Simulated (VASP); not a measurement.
# SiC in VASP: further runs

The runs below take SiC through single point, with r2SCAN.

Everything below comes from runs of VASP 6.6.1. Logs are shortened: lines on timing, memory, paths and dates and some standing lists are left out, and cuts for length are marked.

## 1. The cell of the first run

The cell holds a slab with vacuum, 2 atoms: a = 3.162 Å, b = 3.162 Å, c = 28.000 Å, α = 90.00°, β = 90.00°, γ = 120.00°.

## 2. Single point, r2SCAN

File POSCAR:

```
SiC
1.0
    3.1620000000      0.0000000000      0.0000000000
   -1.5810000000      2.7383723268      0.0000000000
    0.0000000000      0.0000000000     28.0000000000
C Si
1 1
Direct
    0.3333333333      0.6666666667      0.5000000000
    0.6666666667      0.3333333333      0.5000000000
```

File INCAR.step1:

```
SYSTEM = SiC
PREC = Accurate ; ENCUT = 580
ISMEAR = 0 ; SIGMA = 0.02
LREAL = .False. ; LASPH = .True.
NELM = 120 ; LDIPOL = .True.
IDIPOL = 3 ; DIPOL = 0.5 0.5 0.500
NBANDS = 11 ; GGA = PE
ALGO = Normal ; EDIFF = 1E-5
LWAVE = .True. ; LCHARG = .False.
GGA_COMPAT = .False. ; NELMDL = -8
```

File INCAR.step2:

```
SYSTEM = SiC
PREC = Accurate ; ENCUT = 580
EDIFF = 1E-6 ; ISMEAR = 0
SIGMA = 0.02 ; LREAL = .False.
LASPH = .True. ; NELM = 120
ALGO = Normal ; ISIF = 2
LWAVE = .False. ; LCHARG = .False.
LDIPOL = .True. ; IDIPOL = 3
DIPOL = 0.5 0.5 0.500 ; METAGGA = R2SCAN
LMIXTAU = .True. ; NBANDS = 11
ISTART = 1 ; GGA_COMPAT = .False.
```

File KPOINTS:

```
regular mesh
0
Gamma
  9 9 1
  0 0 0
```

Potentials or basis: VASP PAW PBE potentials, release 64 (C, Si).

The run is started by

```console
cat potpaw_PBE.64/C/POTCAR potpaw_PBE.64/Si/POTCAR > POTCAR
cp INCAR.step1 INCAR
mpirun -np 1 vasp_std > vasp.out
cp INCAR.step2 INCAR
mpirun -np 1 vasp_std > vasp.out
```

OUTCAR:

```text
SYSTEM = SiC
   PREC = Accurate
   ENCUT = 580
   EDIFF = 1E-6
   ISMEAR = 0
   LREAL = .False.
   LASPH = .True.
   NELM = 120
   ISIF = 2
   METAGGA = R2SCAN
   ISTART = 1

 ion  position               nearest neighbor table
   1  0.333  0.667  0.500-   2 1.83   2 1.83   2 1.83
   2  0.667  0.333  0.500-   1 1.83   1 1.83   1 1.83

  LATTYP: Found a hexagonal cell.
 ALAT       =     3.1620000000
 C/A-ratio  =     8.8551549652

  Lattice vectors:

 A1 = (   3.1620000000,   0.0000000000,   0.0000000000)
 A2 = (  -1.5810000000,   2.7383723268,   0.0000000000)
 A3 = (   0.0000000000,   0.0000000000,  28.0000000000)

Analysis of symmetry for initial positions (statically):
=====================================================================
 Subroutine PRICEL returns:
 Original cell was already a primitive cell.

 Routine SETGRP: Setting up the symmetry group for a
 hexagonal supercell.

 Subroutine GETGRP returns: Found 12 space group operations
 (whereof 12 operations were pure point group operations)
 out of a pool of 24 trial point group operations.

The static configuration has the point symmetry D_3h.

Analysis of symmetry for dynamics (positions and initial velocities):
=====================================================================
 Subroutine PRICEL returns:
 Original cell was already a primitive cell.

 Routine SETGRP: Setting up the symmetry group for a
 hexagonal supercell.

 Subroutine GETGRP returns: Found 12 space group operations
 (whereof 12 operations were pure point group operations)
 out of a pool of 24 trial point group operations.

The dynamic configuration has the point symmetry D_3h.

 Subroutine INISYM returns: Found 12 space group operations
 (whereof 12 operations are pure point group operations),
 and found     1 'primitive' translations

----------------------------------------------------------------------------------------

                                     Primitive cell

  volume of cell :     242.4445

  direct lattice vectors                    reciprocal lattice vectors
     3.162000000  0.000000000  0.000000000     0.316255534  0.182590218  0.000000000
    -1.581000000  2.738372327  0.000000000     0.000000000  0.365180436  0.000000000
     0.000000000  0.000000000 28.000000000     0.000000000  0.000000000  0.035714286

  length of vectors
     3.162000000  3.162000000 28.000000000     0.365180436  0.365180436  0.035714286

  position of ions in fractional coordinates (direct lattice)
     0.333333333  0.666666667  0.500000000
     0.666666667  0.333333333  0.500000000

  ion indices of the primitive-cell ions
   primitive index   ion index
                 1           1
                 2           2

----------------------------------------------------------------------------------------

 KPOINTS: regular mesh

Automatic generation of k-mesh.
 Grid dimensions read from file:
 generate k-points for:    9    9    1

 Generating k-lattice:

  Cartesian coordinates                     Fractional coordinates (reciprocal lattice)
     0.035139504  0.020287802  0.000000000     0.111111111  0.000000000  0.000000000
     0.000000000  0.040575604  0.000000000     0.000000000  0.111111111  0.000000000
     0.000000000  0.000000000  0.035714286     0.000000000  0.000000000  1.000000000

  Length of vectors
     0.040575604  0.040575604  0.035714286

  Shift w.r.t. Gamma in fractional coordinates (k-lattice)
     0.000000000  0.000000000  0.000000000

 Subroutine IBZKPT returns following result:
 ===========================================

 Found     12 irreducible k-points:

 Following reciprocal coordinates:
            Coordinates               Weight
  0.000000  0.000000  0.000000      1.000000
  0.111111 -0.000000  0.000000      6.000000
  0.222222 -0.000000  0.000000      6.000000
  0.333333 -0.000000  0.000000      6.000000
  0.444444 -0.000000  0.000000      6.000000
  0.111111  0.111111  0.000000      6.000000
  0.222222  0.111111  0.000000     12.000000
  0.333333  0.111111  0.000000     12.000000
  0.444444  0.111111  0.000000      6.000000
  0.222222  0.222222  0.000000      6.000000
  0.333333  0.222222  0.000000     12.000000
  0.333333  0.333333  0.000000      2.000000
   k-points           NKPTS =     12   k-points in BZ     NKDIM =     12   number of bands    NBANDS=     11
   number of dos      NEDOS =    301   number of ions     NIONS =      2
   total plane-waves  NPLWV = 175616
   dimension x,y,z NGX =    28 NGY =   28 NGZ =  224
   dimension x,y,z NGXF=    56 NGYF=   56 NGZF=  448
   ions per type =               1   1
   NGX,Y,Z   is equivalent  to a cutoff of  14.72, 14.72, 13.30 a.u.
   NGXF,Y,Z  is equivalent  to a cutoff of  29.44, 29.44, 26.60 a.u.
 SYSTEM =  SiC
   PREC   = accura    normal or accurate (medium, high low for compatibility)
   ISTART =      1    job   : 0-new  1-cont  2-samecut
   ICHARG =      0    charge: 1-file 2-atom 10-const
   ISPIN  =      1    spin polarized calculation?
   LNONCOLLINEAR =      F non collinear calculations
   LSORBIT =      F    spin-orbit coupling
   LASPH  =      T    aspherical Exc in radial PAW
   ENCUT  =  580.0 eV  42.63 Ry    6.53 a.u.   6.21  6.21 54.98*2*pi/ulx,y,z
   NELM   =    120;   NELMIN=  2; NELMDL=  0     # of ELM steps
   EDIFF  = 0.1E-05   stopping-criterion for ELM
   LREAL  =      F    real-space projection
[... 7 lines left out ...]
   TEBEG  =    0.0;   TEEND  =   0.0 temperature during run
   PSTRESS=    0.0 pullay stress
   NELECT =       8.0000    total number of electrons
   NUPDOWN=      -1.0000    fix difference up-down
   EMIN   =  10.00;   EMAX   =-10.00  energy-range for DOS
   EFERMI =   0.00;   METHOD = LEGACY
   ISMEAR =     0;   SIGMA  =   0.02  broadening in eV -4-tet -1-fermi 0-gaus
   EFERMI_NEDOS =   21; number of points for ismear=-14 and -15
   IALGO  =     38    algorithm
   IMIX   =      4    mixing-type and parameters
     AMIX     =   0.40;   BMIX     =  1.00
     AMIX_MAG =   1.60;   BMIX_MAG =  1.00
  volume/ion in A,a.u.               =     121.22       818.05
  Fermi-wavevector in a.u.,A,eV,Ry     =   0.525090  0.992277  3.751397  0.275720
  Thomas-Fermi vector in A             =   1.545151
   LORBIT       =      0    0 simple, 1 ext, 2 COOP (PROOUT), +10 PAW based schemes
   METAGGA = R2SCAN    functional components
   LHFCALC =     F    Hartree Fock is set to
   AEXX    =    0.0000 exact exchange contribution
   IVDW    =     0    specifies the selected vdW correction
   LEPSILON=     F    determine dielectric tensor
   LRPA    =     F    only Hartree local field effects (RPA)
 non-spin polarized calculation
 Gauss-broadening in eV      SIGMA  =   0.02
  energy-cutoff  :      580.00
  volume of cell :      242.44
 maximum number of plane-waves:      7729
 NGX is ok and might be reduce to    28
   NGX = 13   NGY = 13   NGZ =109

 number of electron       8.0000000 magnetization

 dipolmoment           0.000000      0.000000      0.000000 electrons x Angstroem

 Free energy of the ion-electron system (eV)
  ---------------------------------------------------
  ext. energy  EPLUGINS =         0.00000000
  ---------------------------------------------------
  free energy    TOTEN  =       -18.11781548 eV

  energy without entropy =      -18.11781548  energy(sigma->0) =      -18.11781548

 E-fermi :  -3.9275     XC(G=0):  -1.5188

 val. band max:       -4.0634174407   @ k =   0.3333   0.3333   0.0000
 cond. band min:      -1.4422090449   @ k =   0.3333   0.3333   0.0000
 fundamental gap:      2.6212083959
 Fermi energy:        -3.9274568229

 k-point     1 :       0.0000    0.0000    0.0000
  band No.  band energies     occupation
      1     -18.2537      2.00000
      2      -7.8412      2.00000
      3      -5.5451      2.00000
      4      -5.5451      2.00000
      5      -0.7611      0.00000
      6       1.0917      0.00000
      7       1.1975      0.00000
      8       1.5845      0.00000
      9       1.6701      0.00000
     10       2.3221      0.00000
     11       2.6835      0.00000

 k-point     2 :       0.1111   -0.0000    0.0000
  band No.  band energies     occupation
      1     -18.0530      2.00000
      2      -7.6269      2.00000
      3      -6.4342      2.00000
      4      -5.7795      2.00000
      5      -0.3994      0.00000
      6       1.3183      0.00000
      7       1.4486      0.00000
      8       1.8494      0.00000
      9       1.9004      0.00000
     10       2.5425      0.00000
     11       2.8807      0.00000

 k-point     3 :       0.2222   -0.0000    0.0000
  band No.  band energies     occupation
      1     -17.4663      2.00000
      2      -8.3083      2.00000
      3      -6.9983      2.00000
      4      -6.2912      2.00000
      5       0.1963      0.00000
      6       1.7950      0.00000
      7       1.9079      0.00000
      8       2.2367      0.00000
      9       2.4552      0.00000
     10       2.8312      0.00000
     11       3.0316      0.00000
[... 99 lines left out ...]
 k-point    11 :       0.3333    0.2222    0.0000
  band No.  band energies     occupation
      1     -15.2224      2.00000
      2     -11.5422      2.00000
      3      -9.0187      2.00000
      4      -4.5083      2.00000
      5      -1.1179      0.00000
      6       2.5025      0.00000
      7       3.9331      0.00000
      8       4.3874      0.00000
      9       5.8751      0.00000
     10       5.9394      0.00000
     11       6.1229      0.00000

 k-point    12 :       0.3333    0.3333    0.0000
  band No.  band energies     occupation
      1     -14.8735      2.00000
      2     -11.5853      2.00000
      3      -9.7584      2.00000
      4      -4.0634      2.00000
      5      -1.4422      0.00000
      6       3.2590      0.00000
      7       3.3759      0.00000
      8       5.1054      0.00000
      9       6.8456      0.00000
     10       7.6865      0.00000
     11       7.7094      0.00000

------------------------ aborting loop because EDIFF is reached ----------------------------------------

 vacuum level on the upper side and lower side of the slab       (xc-potential included)        -0.012        -0.012

  FORCE on cell =-STRESS in cart. coord.  units (eV):
  Direction    XX          YY          ZZ          XY          YZ          ZX
  --------------------------------------------------------------------------------------
  -------------------------------------------------------------------------------------
  Total       -3.2202680     -3.2202680     -0.0180499      0.0000000     -0.0000000      0.0000000
  in kB      -21.2809103    -21.2809103     -0.1192813      0.0000000     -0.0000000      0.0000000
  external PRESSURE =     -14.2270340 kB  Pullay stress =       0.0000000 kB

 VOLUME and BASIS-vectors are now :
 -----------------------------------------------------------------------------
  energy-cutoff  :      580.00
  volume of cell :      242.44
      direct lattice vectors                 reciprocal lattice vectors
     3.162000000  0.000000000  0.000000000     0.316255534  0.182590218  0.000000000
    -1.581000000  2.738372327  0.000000000     0.000000000  0.365180436  0.000000000
     0.000000000  0.000000000 28.000000000     0.000000000  0.000000000  0.035714286

 POSITION                                       TOTAL-FORCE (eV/Angst)
 -----------------------------------------------------------------------------------
     -0.00000      1.82558     14.00000        -0.000000      0.000000      0.000000
      1.58100      0.91279     14.00000         0.000000     -0.000000      0.000000
 -----------------------------------------------------------------------------------
    total drift:                               -0.000000      0.000000     -0.000000

  FREE ENERGIE OF THE ION-ELECTRON SYSTEM (eV)
  ---------------------------------------------------
  free  energy   TOTEN  =       -18.1178154824 eV

  energy  without entropy=      -18.1178154824  energy(sigma->0) =      -18.11781548

 vacuum level on the upper side and lower side of the slab         1.139         1.139
```

Run time: 3.2 min. Hardware: 1 thread of Intel Xeon 6975P-C (Granite Rapids), shared host; peak memory 0.45 GiB.

What came out:

* Free energy: -18.1178 eV
* Band gap on the k mesh: 2.62 eV

Caveat: the PAW data sets were made with another functional, which shifts forces and pressure a little.

## 3. Single point, r2SCAN

This run uses another cell than the first one.

File POSCAR:

```
SiC
1.0
    3.2020000000      0.0000000000      0.0000000000
   -1.6010000000      2.7730133429      0.0000000000
    0.0000000000      0.0000000000     28.0000000000
C Si
1 1
Direct
    0.3333333333      0.6666666667      0.5000000000
    0.6666666667      0.3333333333      0.5000000000
```

File INCAR.step1:

```
PREC     = Accurate       # precision mode
ENCUT    = 580            # plane-wave cutoff, eV
ISMEAR   = 0              # smearing method
SIGMA    = 0.02           # smearing width, eV
LREAL    = F              # projectors in reciprocal space
LASPH    = T              # aspherical terms in the spheres
NELM     = 120            # most SCF steps
LDIPOL   = T            
IDIPOL   = 3            
DIPOL    = 0.5 0.5 0.500
NBANDS   = 11             # bands
GGA      = PE             # functional
ALGO     = Normal         # electronic algorithm
EDIFF    = 1E-5           # SCF threshold, eV
LWAVE    = T              # write WAVECAR
LCHARG   = F              # write CHGCAR
GGA_COMPAT= F            
NELMDL   = -8
```

File INCAR.step2:

```
PREC     = Accurate       # precision mode
ENCUT    = 580            # plane-wave cutoff, eV
EDIFF    = 1E-6           # SCF threshold, eV
ISMEAR   = 0              # smearing method
SIGMA    = 0.02           # smearing width, eV
LREAL    = F              # projectors in reciprocal space
LASPH    = T              # aspherical terms in the spheres
NELM     = 120            # most SCF steps
ALGO     = Normal         # electronic algorithm
ISIF     = 2              # what is computed and relaxed
LWAVE    = F              # write WAVECAR
LCHARG   = F              # write CHGCAR
LDIPOL   = T            
IDIPOL   = 3            
DIPOL    = 0.5 0.5 0.500
METAGGA  = R2SCAN         # meta-GGA
LMIXTAU  = T            
NBANDS   = 11             # bands
ISTART   = 1            
GGA_COMPAT= F
```

File KPOINTS:

```
regular mesh
0
Gamma
  9 9 1
```

Potentials or basis: VASP PAW PBE potentials, release 64 (C, Si).

The run is started by

```console
cat potpaw_PBE.64/C/POTCAR potpaw_PBE.64/Si/POTCAR > POTCAR
cp INCAR.step1 INCAR
mpirun -np 1 vasp_std > vasp.out
cp INCAR.step2 INCAR
mpirun -np 1 vasp_std > vasp.out
```

OUTCAR:

```text
PREC = Accurate
   ENCUT = 580
   EDIFF = 1E-6
   ISMEAR = 0
   LREAL = F
   LASPH = T
   NELM = 120
   ISIF = 2
   METAGGA = R2SCAN
   ISTART = 1

 ion  position               nearest neighbor table
   1  0.333  0.667  0.500-   2 1.85   2 1.85   2 1.85
   2  0.667  0.333  0.500-   1 1.85   1 1.85   1 1.85

  LATTYP: Found a hexagonal cell.
 ALAT       =     3.2020000000
 C/A-ratio  =     8.7445346658

  Lattice vectors:

 A1 = (   3.2020000000,   0.0000000000,   0.0000000000)
 A2 = (  -1.6010000000,   2.7730133429,   0.0000000000)
 A3 = (   0.0000000000,   0.0000000000,  28.0000000000)

Analysis of symmetry for initial positions (statically):
=====================================================================
 Subroutine PRICEL returns:
 Original cell was already a primitive cell.

 Routine SETGRP: Setting up the symmetry group for a
 hexagonal supercell.

 Subroutine GETGRP returns: Found 12 space group operations
 (whereof 12 operations were pure point group operations)
 out of a pool of 24 trial point group operations.

The static configuration has the point symmetry D_3h.

[... 165 lines left out ...]
      7       1.1644      0.00000
      8       1.4877      0.00000
      9       1.6434      0.00000
     10       2.1950      0.00000
     11       2.6539      0.00000
[... 141 lines left out ...]
 k-point    12 :       0.3333    0.3333    0.0000
  band No.  band energies     occupation
      1     -14.8682      2.00000
      2     -11.6312      2.00000
      3      -9.6911      2.00000
      4      -4.0937      2.00000
      5      -1.5977      0.00000
      6       3.1078      0.00000
      7       3.1817      0.00000
      8       4.8926      0.00000
      9       6.6487      0.00000
     10       7.4988      0.00000
     11       7.5620      0.00000

------------------------ aborting loop because EDIFF is reached ----------------------------------------

 vacuum level on the upper side and lower side of the slab       (xc-potential included)        -0.001        -0.001

  FORCE on cell =-STRESS in cart. coord.  units (eV):
  Direction    XX          YY          ZZ          XY          YZ          ZX
  --------------------------------------------------------------------------------------
  -------------------------------------------------------------------------------------
  Total       -4.5356735     -4.5356735     -0.0171119      0.0000000     -0.0000000     -0.0000000
  in kB      -29.2294771    -29.2294771     -0.1102752      0.0000000     -0.0000000     -0.0000000
  external PRESSURE =     -19.5230765 kB  Pullay stress =       0.0000000 kB

 VOLUME and BASIS-vectors are now :
 -----------------------------------------------------------------------------
  energy-cutoff  :      580.00
  volume of cell :      248.62
      direct lattice vectors                 reciprocal lattice vectors
     3.202000000  0.000000000  0.000000000     0.312304809  0.180309266  0.000000000
    -1.601000000  2.773013343  0.000000000     0.000000000  0.360618532  0.000000000
     0.000000000  0.000000000 28.000000000     0.000000000  0.000000000  0.035714286

 POSITION                                       TOTAL-FORCE (eV/Angst)
 -----------------------------------------------------------------------------------
     -0.00000      1.84868     14.00000        -0.000000      0.000000      0.000000
      1.60100      0.92434     14.00000         0.000000     -0.000000      0.000000
 -----------------------------------------------------------------------------------
    total drift:                               -0.000000      0.000000     -0.000000

  FREE ENERGIE OF THE ION-ELECTRON SYSTEM (eV)
  ---------------------------------------------------
  free  energy   TOTEN  =       -18.0205499549 eV

  energy  without entropy=      -18.0205499549  energy(sigma->0) =      -18.02054995

 vacuum level on the upper side and lower side of the slab         1.130         1.130
```

OSZICAR.step1:

```text
N       E                     dE             d eps       ncg     rms          rms(c)
DAV:   1     0.528766436725E+02    0.52877E+02   -0.25193E+03   264   0.500E+02
DAV:   2    -0.723332717835E+01   -0.60110E+02   -0.50973E+02   381   0.876E+01
DAV:   3    -0.160892842460E+02   -0.88560E+01   -0.88377E+01   380   0.427E+01
[... 14 lines left out ...]
DAV:  18    -0.139259073924E+02   -0.76326E-04   -0.45329E-06   419   0.994E-03    0.743E-03
DAV:  19    -0.139261843367E+02   -0.27694E-03   -0.36343E-05   309   0.195E-02    0.792E-03
DAV:  20    -0.139262287945E+02   -0.44458E-04   -0.29144E-06   393   0.593E-03    0.381E-03
DAV:  21    -0.139262735721E+02   -0.44778E-04   -0.40213E-06   324   0.617E-03    0.350E-03
DAV:  22    -0.139262817506E+02   -0.81785E-05   -0.37699E-07   365   0.217E-03
   1 F= -.13926282E+02 E0= -.13926282E+02  d E =-.861694E-16
```

Wall time 2.6 min (1 thread of Intel Xeon 6975P-C (Granite Rapids), shared host); peak memory 0.46 GiB.

Results:

| Property | Result |
| --- | --- |
| Free energy | -18.0205 eV |
| Band gap on the k mesh | 2.50 eV |

Caveat: the PAW data sets were made with another functional, which shifts forces and pressure a little.
